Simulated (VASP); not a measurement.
Write the native input for VASP 6.6.1 that does the following.

| Quantity | Value |
| --- | --- |
| Task | single point |
| Functional | r2SCAN |
| Potentials or basis | VASP PAW PBE potentials, release 64 (Co) |
| Cutoff | 520 eV |
| k mesh | 13 × 13 × 13 |
| Occupations | fermi-dirac, width 0.1 eV |
| Spin | no spin polarisation |
| Dipole correction | no |
| Further INCAR settings | ALGO = Normal; EDIFF = 1e-06; NBANDS = 16 |

Co:

```xyz
2
Lattice="0.0000 2.4267 2.4267 2.4267 0.0000 2.4267 2.4267 2.4267 0.0000" Properties=species:S:1:pos:R:3 pbc="T T T"
Co    0.6067    0.6067    0.6067
Co    4.2468    4.2468    4.2468
```

This isn't the form of Co at room conditions, which is hcp.

The input as run:

POSCAR

```
Co
1.0
    0.0000000000      2.4267328772      2.4267328772
    2.4267328772      0.0000000000      2.4267328772
    2.4267328772      2.4267328772      0.0000000000
Co
2
Direct
    0.1250000000      0.1250000000      0.1250000000
    0.8750000000      0.8750000000      0.8750000000
```

INCAR.step1

```
PREC     = Accurate       # precision mode
ENCUT    = 520            # plane-wave cutoff, eV
ISMEAR   = -1             # smearing method
SIGMA    = 0.1            # smearing width, eV
LREAL    = False          # projectors in reciprocal space
LASPH    = True           # aspherical terms in the spheres
NELM     = 80             # most SCF steps
NBANDS   = 16             # bands
GGA      = PE             # functional
ALGO     = Normal         # electronic algorithm
EDIFF    = 1E-4           # SCF threshold, eV
LWAVE    = True           # write WAVECAR
LCHARG   = False          # write CHGCAR
```

INCAR.step2

```
PREC     = Accurate       # precision mode
ENCUT    = 520            # plane-wave cutoff, eV
EDIFF    = 1E-6           # SCF threshold, eV
ISMEAR   = -1             # smearing method
SIGMA    = 0.1            # smearing width, eV
LREAL    = False          # projectors in reciprocal space
LASPH    = True           # aspherical terms in the spheres
NELM     = 80             # most SCF steps
ALGO     = Normal         # electronic algorithm
ISIF     = 2              # what is computed and relaxed
LWAVE    = False          # write WAVECAR
LCHARG   = False          # write CHGCAR
METAGGA  = R2SCAN         # meta-GGA
LMIXTAU  = True         
NBANDS   = 16             # bands
ISTART   = 1
```

KPOINTS

```
regular mesh
0
Gamma
  13 13 13
```

Potentials or basis: VASP PAW PBE potentials, release 64 (Co).

Command:

```console
$ cat potpaw_PBE.64/Co/POTCAR > POTCAR
$ cp INCAR.step1 INCAR
$ mpirun -np 1 vasp_std > vasp.out
$ cp INCAR.step2 INCAR
$ mpirun -np 1 vasp_std > vasp.out
```

It gave:

```yaml
Pressure: -0.4 GPa
Band_gap_on_the_k_mesh: zero (bands 9 and 10 overlap by 0.88 eV)
```

Caveat: the PAW data sets were made with another functional, which shifts forces and pressure a little; the run has no spin polarisation.

Wall time 89 s on 1 thread of AMD EPYC 9R45 96-Core Processor (Zen 5), on a shared host, peak memory 0.15 GiB.
